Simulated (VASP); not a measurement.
# SnSe2 in VASP: a series of runs

Runs on SnSe2. Level: HSE06. Tasks: single point.

All numbers are computed with VASP 6.6.1; they aren't measurements. Logs are shortened: lines on timing, memory, paths and dates and some standing lists are left out, and cuts for length are marked.

### 1 The cell of the first run

The cell holds a slab with vacuum, 3 atoms: a = 3.797 Å, b = 3.797 Å, c = 30.065 Å, α = 90.00°, β = 90.00°, γ = 120.00°.

### 2 Single point, HSE06 (strain -1.0%)

The input, POSCAR:

```
SnSe2
1.0
    3.7968413870      0.0000000000      0.0000000000
   -1.8984206935      3.2881610953      0.0000000000
    0.0000000000      0.0000000000     30.0650267632
Sn Se
1 2
Direct
    0.0000000000      0.0000000000      0.2993511388
    0.3333333333      0.6666666667      0.3521109358
    0.6666666667      0.3333333333      0.2465913418
```

The input, INCAR.step1:

```
SYSTEM = SnSe2
PREC = Accurate
ENCUT = 400
EDIFF = 1E-5
ISMEAR = 0
SIGMA = 0.01
LREAL = .FALSE.
LASPH = .TRUE.
NELM = 120
ALGO = Normal
ISIF = 2
LWAVE = .TRUE.
LDIPOL = .TRUE.
IDIPOL = 3
DIPOL = 0.5 0.5 0.299
NBANDS = 20
GGA = PE
GGA_COMPAT = .FALSE.
NELMDL = -8
```

The input, INCAR.step2:

```
SYSTEM = SnSe2
PREC = Accurate
ENCUT = 400
EDIFF = 1E-6
ISMEAR = 0
SIGMA = 0.01
LREAL = .FALSE.
LASPH = .TRUE.
NELM = 120
ALGO = Normal
ISIF = 2
LWAVE = .FALSE.
LCHARG = .TRUE.
LDIPOL = .TRUE.
IDIPOL = 3
DIPOL = 0.5 0.5 0.299
GGA = PE
LHFCALC = .TRUE.
HFSCREEN = 0.2079
PRECFOCK = Normal
LELF = .TRUE.
LVHAR = .TRUE.
LVACPOTAV = .TRUE.
NBANDS = 20
ISTART = 1
GGA_COMPAT = .FALSE.
```

The input, KPOINTS:

```
regular mesh
0
G
  6 6 1
  0 0 0
```

Potentials or basis: VASP PAW PBE potentials, release 64 (Sn_d, Se).

Command:

```sh
$ cat potpaw_PBE.64/Sn_d/POTCAR potpaw_PBE.64/Se/POTCAR > POTCAR
$ cp INCAR.step1 INCAR
$ mpirun -np 1 vasp_std > vasp.out
$ cp INCAR.step2 INCAR
$ mpirun -np 1 vasp_std > vasp.out
```

OUTCAR:

```text
SYSTEM = SnSe2
   PREC = Accurate
   ENCUT = 400
   EDIFF = 1E-6
   ISMEAR = 0
   LREAL = .FALSE.
   LASPH = .TRUE.
   NELM = 120
   ISIF = 2
   GGA = PE
   LHFCALC = .TRUE.
   HFSCREEN = 0.2079
   PRECFOCK = Normal
   ISTART = 1

 ion  position               nearest neighbor table
   1  0.000  0.000  0.299-   2 2.71   3 2.71   3 2.71   2 2.71   3 2.71   2 2.71
   2  0.333  0.667  0.352-   1 2.71   1 2.71   1 2.71
   3  0.667  0.333  0.247-   1 2.71   1 2.71   1 2.71

  LATTYP: Found a hexagonal cell.
 ALAT       =     3.7968413870
 C/A-ratio  =     7.9184310585

  Lattice vectors:

 A1 = (   3.7968413870,   0.0000000000,   0.0000000000)
 A2 = (  -1.8984206935,   3.2881610953,   0.0000000000)
 A3 = (   0.0000000000,   0.0000000000,  30.0650267632)

Analysis of symmetry for initial positions (statically):
=====================================================================
 Subroutine PRICEL returns:
 Original cell was already a primitive cell.

 Routine SETGRP: Setting up the symmetry group for a
 hexagonal supercell.

 Subroutine GETGRP returns: Found 12 space group operations
 (whereof  6 operations were pure point group operations)
 out of a pool of 24 trial point group operations.

The static configuration has the point symmetry C_3v.
 The point group associated with its full space group is D_3d.

Analysis of symmetry for dynamics (positions and initial velocities):
=====================================================================
 Subroutine PRICEL returns:
 Original cell was already a primitive cell.

 Routine SETGRP: Setting up the symmetry group for a
 hexagonal supercell.

 Subroutine GETGRP returns: Found 12 space group operations
 (whereof  6 operations were pure point group operations)
 out of a pool of 24 trial point group operations.

The dynamic configuration has the point symmetry C_3v.
 The point group associated with its full space group is D_3d.

 Subroutine INISYM returns: Found 12 space group operations
 (whereof  6 operations are pure point group operations),
 and found     1 'primitive' translations

----------------------------------------------------------------------------------------

                                     Primitive cell

  volume of cell :     375.3506

  direct lattice vectors                    reciprocal lattice vectors
     3.796841387  0.000000000  0.000000000     0.263376817  0.152060676  0.000000000
    -1.898420694  3.288161095  0.000000000     0.000000000  0.304121353  0.000000000
     0.000000000  0.000000000 30.065026763     0.000000000  0.000000000  0.033261238

  length of vectors
     3.796841387  3.796841387 30.065026763     0.304121353  0.304121353  0.033261238

  position of ions in fractional coordinates (direct lattice)
     0.000000000  0.000000000  0.299351139
     0.333333333  0.666666667  0.352110936
     0.666666667  0.333333333  0.246591342

  ion indices of the primitive-cell ions
   primitive index   ion index
                 1           1
                 2           2
                 3           3

----------------------------------------------------------------------------------------

 KPOINTS: regular mesh

Automatic generation of k-mesh.
 Grid dimensions read from file:
 generate k-points for:    6    6    1

 Generating k-lattice:

  Cartesian coordinates                     Fractional coordinates (reciprocal lattice)
     0.043896136  0.025343446  0.000000000     0.166666667  0.000000000  0.000000000
     0.000000000  0.050686892  0.000000000     0.000000000  0.166666667  0.000000000
     0.000000000  0.000000000  0.033261238     0.000000000  0.000000000  1.000000000

  Length of vectors
     0.050686892  0.050686892  0.033261238

  Shift w.r.t. Gamma in fractional coordinates (k-lattice)
     0.000000000  0.000000000  0.000000000

 Subroutine IBZKPT returns following result:
 ===========================================

 Found      7 irreducible k-points:

 Following reciprocal coordinates:
            Coordinates               Weight
  0.000000  0.000000  0.000000      1.000000
  0.166667 -0.000000  0.000000      6.000000
  0.333333  0.000000  0.000000      6.000000
  0.500000  0.000000  0.000000      3.000000
  0.166667  0.166667  0.000000      6.000000
  0.333333  0.166667  0.000000     12.000000
  0.333333  0.333333  0.000000      2.000000
   k-points           NKPTS =      7   k-points in BZ     NKDIM =     36   number of bands    NBANDS=     20
   number of dos      NEDOS =    301   number of ions     NIONS =      3
   total plane-waves  NPLWV = 153664
   dimension x,y,z NGX =    28 NGY =   28 NGZ =  196
   dimension x,y,z NGXF=    56 NGYF=   56 NGZF=  392
   ions per type =               1   2
   NGX,Y,Z   is equivalent  to a cutoff of  12.26, 12.26, 10.84 a.u.
   NGXF,Y,Z  is equivalent  to a cutoff of  24.52, 24.52, 21.68 a.u.
 SYSTEM =  SnSe2
   PREC   = accura    normal or accurate (medium, high low for compatibility)
   ISTART =      1    job   : 0-new  1-cont  2-samecut
   ICHARG =      0    charge: 1-file 2-atom 10-const
   ISPIN  =      1    spin polarized calculation?
   LNONCOLLINEAR =      F non collinear calculations
   LSORBIT =      F    spin-orbit coupling
   LASPH  =      T    aspherical Exc in radial PAW
   ENCUT  =  400.0 eV  29.40 Ry    5.42 a.u.   6.19  6.19 49.03*2*pi/ulx,y,z
   NELM   =    120;   NELMIN=  2; NELMDL=  0     # of ELM steps
   EDIFF  = 0.1E-05   stopping-criterion for ELM
   LREAL  =      F    real-space projection
   EDIFFG = 0.1E-04   stopping-criterion for IOM
   NSW    =      0    number of steps for IOM
   IBRION =     -1    ionic relax: 0-MD 1-quasi-New 2-CG
   NFREE  =      0    steps in history (QN), initial steepest desc. (CG)
   ISIF   =      2    stress and relaxation
   ISYM   =      3    0-nonsym 1-usesym 2-fastsym
   POTIM  = 0.5000    time-step for ionic-motion
   TEBEG  =    0.0;   TEEND  =   0.0 temperature during run
   PSTRESS=    0.0 pullay stress
   NELECT =      26.0000    total number of electrons
   NUPDOWN=      -1.0000    fix difference up-down
   EMIN   =  10.00;   EMAX   =-10.00  energy-range for DOS
   EFERMI =   0.00;   METHOD = LEGACY
   ISMEAR =     0;   SIGMA  =   0.01  broadening in eV -4-tet -1-fermi 0-gaus
   EFERMI_NEDOS =   21; number of points for ismear=-14 and -15
   IALGO  =     38    algorithm
   IMIX   =      1    mixing-type and parameters
     AMIX     =   0.40;   BMIX     =  1.00
     AMIX_MAG =   1.60;   BMIX_MAG =  1.00
  volume/ion in A,a.u.               =     125.12       844.33
  Fermi-wavevector in a.u.,A,eV,Ry     =   0.672337  1.270532  6.150334  0.452037
  Thomas-Fermi vector in A             =   1.748426
   LORBIT       =      0    0 simple, 1 ext, 2 COOP (PROOUT), +10 PAW based schemes
   GGA     = PE    functional components
   LHFCALC =     T    Hartree Fock is set to
   PRECFOCK=normal    Normal, Fast or Accurate (Low or Medium for compatibility)
   ENCUT4O =  -1.0   cutoff for four orbital integrals eV
   NKREDX  =     1    reduce k-point grid by
   NKREDY  =     1    reduce k-point grid by
   NKREDZ  =     1    reduce k-point grid by
   AEXX    =    0.2500 exact exchange contribution
   HFSCREEN=    0.2079 screening length (either q_TF or 0.3 A-1)
   HFSCREENC=   0.2079 screening length for correlation (either q_TF or 0.3 A-1)
   ENCUTFOCK=  -1.0 apply spherical cutoff to Coloumb kernel
   IVDW    =     0    specifies the selected vdW correction
   LEPSILON=     F    determine dielectric tensor
   LRPA    =     F    only Hartree local field effects (RPA)
 non-spin polarized calculation
 Gauss-broadening in eV      SIGMA  =   0.01
  energy-cutoff  :      400.00
  volume of cell :      375.35
 maximum number of plane-waves:      6846
 NGX is ok and might be reduce to    28
  NGX = 20; NGY = 20; NGZ =150

 number of electron      25.9999991 magnetization

 dipolmoment           0.000000      0.000000     -0.000002 electrons x Angstroem

 Free energy of the ion-electron system (eV)
  ---------------------------------------------------
  ext. energy  EPLUGINS =         0.00000000
  ---------------------------------------------------
  free energy    TOTEN  =       -14.55478990 eV

  energy without entropy =      -14.55478990  energy(sigma->0) =      -14.55478990

 E-fermi :  -4.3069     XC(G=0):  -1.8893

 val. band max:       -4.4316661619   @ k =   0.1667  -0.0000   0.0000
 cond. band min:      -2.9610697584   @ k =   0.5000   0.0000   0.0000
 fundamental gap:      1.4705964035
 Fermi energy:        -4.3069192290

 k-point     1 :       0.0000    0.0000    0.0000
  band No.  band energies     occupation
      1     -27.6732      2.00000
      2     -27.6732      2.00000
      3     -27.6142      2.00000
      4     -27.6066      2.00000
      5     -27.6066      2.00000
      6     -19.4023      2.00000
[... 12 lines left out ...]
     19       1.8853      0.00000
     20       2.2172      0.00000

 k-point     2 :       0.1667   -0.0000    0.0000
  band No.  band energies     occupation
      1     -27.6869      2.00000
      2     -27.6648      2.00000
      3     -27.6136      2.00000
      4     -27.6052      2.00000
      5     -27.6040      2.00000
      6     -19.1039      2.00000
[... 12 lines left out ...]
     19       2.4525      0.00000
     20       2.6904      0.00000

 k-point     3 :       0.3333    0.0000    0.0000
  band No.  band energies     occupation
      1     -27.7171      2.00000
      2     -27.6541      2.00000
      3     -27.6245      2.00000
      4     -27.5925      2.00000
      5     -27.5874      2.00000
      6     -18.3161      2.00000
[... 12 lines left out ...]
     19       3.2445      0.00000
     20       3.6387      0.00000

 k-point     4 :       0.5000    0.0000    0.0000
  band No.  band energies     occupation
      1     -27.7328      2.00000
      2     -27.6519      2.00000
      3     -27.6295      2.00000
      4     -27.5836      2.00000
      5     -27.5783      2.00000
      6     -17.6540      2.00000
[... 12 lines left out ...]
     19       4.9456      0.00000
     20       4.9792      0.00000

 k-point     5 :       0.1667    0.1667    0.0000
  band No.  band energies     occupation
      1     -27.7028      2.00000
      2     -27.6623      2.00000
      3     -27.6171      2.00000
      4     -27.6047      2.00000
      5     -27.5887      2.00000
      6     -18.5540      2.00000
[... 12 lines left out ...]
     19       3.1951      0.00000
     20       3.4424      0.00000

 k-point     6 :       0.3333    0.1667    0.0000
  band No.  band energies     occupation
      1     -27.7177      2.00000
      2     -27.6648      2.00000
      3     -27.6207      2.00000
      4     -27.5940      2.00000
      5     -27.5794      2.00000
      6     -17.7293      2.00000
[... 12 lines left out ...]
     19       4.2840      0.00000
     20       4.6973      0.00000

 k-point     7 :       0.3333    0.3333    0.0000
  band No.  band energies     occupation
      1     -27.6936      2.00000
      2     -27.6936      2.00000
      3     -27.6045      2.00000
      4     -27.6045      2.00000
      5     -27.5812      2.00000
      6     -17.2165      2.00000
[... 12 lines left out ...]
     19       5.2633      0.00000
     20       5.2653      0.00000

------------------------ aborting loop because EDIFF is reached ----------------------------------------

 vacuum level on the upper side and lower side of the slab       (xc-potential included)        -0.030        -0.032

  FORCE on cell =-STRESS in cart. coord.  units (eV):
  Direction    XX          YY          ZZ          XY          YZ          ZX
  --------------------------------------------------------------------------------------
  -------------------------------------------------------------------------------------
  Total        0.2283475      0.2283475     -0.6207971     -0.0000000      0.0000000      0.0000000
  in kB        0.9746972      0.9746972     -2.6498610     -0.0000000      0.0000000      0.0000000
  external PRESSURE =      -0.2334889 kB  Pullay stress =       0.0000000 kB

 VOLUME and BASIS-vectors are now :
 -----------------------------------------------------------------------------
  energy-cutoff  :      400.00
  volume of cell :      375.35
      direct lattice vectors                 reciprocal lattice vectors
     3.796841387  0.000000000  0.000000000     0.263376817  0.152060676  0.000000000
    -1.898420694  3.288161095  0.000000000     0.000000000  0.304121353  0.000000000
     0.000000000  0.000000000 30.065026763     0.000000000  0.000000000  0.033261238

 POSITION                                       TOTAL-FORCE (eV/Angst)
 -----------------------------------------------------------------------------------
      0.00000      0.00000      9.00000         0.000000      0.000000      0.000000
     -0.00000      2.19211     10.58622        -0.000000     -0.000000     -0.178448
      1.89842      1.09605      7.41378        -0.000000     -0.000000      0.178448
 -----------------------------------------------------------------------------------
    total drift:                               -0.000000      0.000002      0.000026

  FREE ENERGIE OF THE ION-ELECTRON SYSTEM (eV)
  ---------------------------------------------------
  free  energy   TOTEN  =       -14.5547899000 eV

  energy  without entropy=      -14.5547899000  energy(sigma->0) =      -14.55478990

 vacuum level on the upper side and lower side of the slab         2.067         2.067
```

Run time: 21 min. Hardware: 1 thread of Intel Xeon Platinum 8488C (Sapphire Rapids), shared host; peak memory 0.55 GiB.

What came out:

* Free energy: -14.5548 eV
* Largest force: 0.178 eV/Å
* Band gap on the k mesh: 1.47 eV (least direct gap 1.85 eV)
* Ionisation potential of the upper face: 6.50 eV

Forces in eV/Å, atoms in the order of the input:
```
Sn   0.000  0.000  0.000
Se   0.000  0.000 -0.178
Se   0.000  0.000  0.178
```

Levels at points of the mesh, in eV from the valence-band top:
```csv
k point,band 9,band 10,band 11,band 12,band 13,band 14,band 15,band 16,band 17,band 18
"(0.00, 0.00, 0.00)",-1.35,-0.53,-0.53,-0.07,-0.07,2.47,3.99,5.61,5.61,6.30
"(0.50, 0.00, 0.00)",-4.94,-2.62,-2.48,-0.86,-0.38,1.47,4.98,6.30,6.41,6.87
```

Caveat: the cell differs from its parent crystal (strain -1.0%); the PAW data sets were made with another functional, which shifts forces and pressure a little; spin-orbit coupling is left out, which moves the levels of the heavy elements.

### 3 Single point, HSE06 (strain -4.0%)

The input, POSCAR:

```
SnSe2
1.0
    3.6817855874      0.0000000000      0.0000000000
   -1.8408927937      3.1885198499      0.0000000000
    0.0000000000      0.0000000000     30.0650267632
Sn Se
1 2
Direct
    0.0000000000      0.0000000000      0.2993511388
    0.3333333333      0.6666666667      0.3532881762
    0.6666666667      0.3333333333      0.2454141014
```

The input, INCAR.step1:

```
  PREC = Accurate
  ENCUT = 400
  EDIFF = 1E-5
  ISMEAR = 0
  SIGMA = 0.01
  LREAL = False
  LASPH = True
  NELM = 120
  ALGO = Normal
  ISIF = 2
  LWAVE = True
  LDIPOL = True
  IDIPOL = 3
  DIPOL = 0.5 0.5 0.299
  NBANDS = 20
  GGA = PE
  GGA_COMPAT = False
  NELMDL = -8
```

The input, INCAR.step2:

```
  PREC = Accurate
  ENCUT = 400
  EDIFF = 1E-6
  ISMEAR = 0
  SIGMA = 0.01
  LREAL = False
  LASPH = True
  NELM = 120
  ALGO = Normal
  ISIF = 2
  LWAVE = False
  LCHARG = True
  LDIPOL = True
  IDIPOL = 3
  DIPOL = 0.5 0.5 0.299
  GGA = PE
  LHFCALC = True
  HFSCREEN = 0.2079
  PRECFOCK = Normal
  LELF = True
  LVHAR = True
  LVACPOTAV = True
  NBANDS = 20
  ISTART = 1
  GGA_COMPAT = False
```

The input, KPOINTS:

```
Automatic mesh
0
Gamma
  6 6 1
```

Potentials or basis: VASP PAW PBE potentials, release 64 (Sn_d, Se).

Command:

```sh
$ cat potpaw_PBE.64/Sn_d/POTCAR potpaw_PBE.64/Se/POTCAR > POTCAR
$ cp INCAR.step1 INCAR
$ mpirun -np 1 vasp_std > vasp.out
$ cp INCAR.step2 INCAR
$ mpirun -np 1 vasp_std > vasp.out
```

It took 16 min on 1 thread of AMD EPYC 7R13 (Zen 3), shared host; peak memory 0.45 GiB.

Results (log left out):

- Free energy: -14.4567 eV
- Largest force: 0.158 eV/Å
- Band gap on the k mesh: 1.35 eV (least direct gap 1.84 eV)
- Ionisation potential of the upper face: 6.19 eV

Forces on the atoms (eV/Å):
```
Sn   0.000  0.000  0.000
Se   0.000  0.000 -0.158
Se   0.000  0.000  0.158
```

Levels at points of the mesh, in eV from the valence-band top:
| k point | band 10 | band 11 | band 12 | band 13 | band 14 | band 15 | band 16 | band 17 |
| --- | --- | --- | --- | --- | --- | --- | --- | --- |
| (0.00, 0.00, 0.00) | -0.46 | -0.46 | 0.00 | 0.00 | 2.72 | 4.25 | 5.78 | 5.78 |
| (0.50, 0.00, 0.00) | -3.06 | -2.55 | -1.22 | -0.49 | 1.35 | 4.88 | 5.82 | 6.05 |

Caveat: the cell differs from its parent crystal (strain -4.0%); the PAW data sets were made with another functional, which shifts forces and pressure a little; spin-orbit coupling is left out, which moves the levels of the heavy elements.

(Continued in part 2 of 2.)
